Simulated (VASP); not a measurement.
## YC2: single point with PBE

The system is YC2.

```xyz
6
Lattice="4.5901 1.2429 -0.8701 0.0702 4.2013 -0.1303 -0.2777 0.0355 4.8808" Properties=species:S:1:pos:R:3 pbc="T T T"
Y     2.8764    2.9345    1.4196
Y     0.6862    3.9721    4.1236
C     3.2081    0.1640   -0.5357
C     0.8675    1.8832    0.6405
C     3.0987    1.1924    3.4974
C     0.5405    0.4383    1.8644
```

```yaml
Program: VASP 6.6.1
Task: single point
Functional: PBE
Potentials_or_basis: VASP PAW PBE potentials, release 64 (Y_sv, C)
Cutoff: 520 eV
k_mesh: 3 × 4 × 3
Occupations: fermi-dirac, width 0.1 eV
Spin: no spin polarisation
Dipole_correction: no
Further_INCAR_settings: ALGO = Normal; EDIFF = 1e-06; NBANDS = 28
```

* Pressure: -4.5 GPa
* Largest force: 4.539 eV/Å
* Band gap on the k mesh: zero (bands 19 and 20 overlap by 0.99 eV)

Forces in eV/Å, atoms in the order of the input:
```
Y    1.305 -0.753  0.816
Y    1.408  0.171 -0.838
C    1.053  0.904 -0.533
C   -1.144 -2.846  2.643
C   -4.224 -1.097  0.132
C    1.602  3.620 -2.221
```

Stress tensor (GPa, compression positive):
```
 15.33  -4.04   9.43
 -4.04 -19.57  11.31
  9.43  11.31  -9.19
```

Levels at points of the mesh, in eV from the Fermi level:
```csv
k point,band 15,band 16,band 17,band 18,band 19,band 20,band 21,band 22,band 23,band 24
"(0.00, 0.00, 0.00)",-3.52,-3.01,-1.65,-1.32,-0.59,0.10,0.41,1.38,2.52,2.73
"(0.00, 0.50, 0.00)",-3.15,-2.79,-1.95,-1.73,-0.21,0.76,1.52,2.20,2.71,3.09
```

Wall time 41 s on 1 thread of Intel Xeon 8481C, with other jobs on the host, peak memory 0.22 GiB.

Caveat: the k points lie up to 0.46 Å⁻¹ apart, too coarse for converged energies and pressures of a metal.
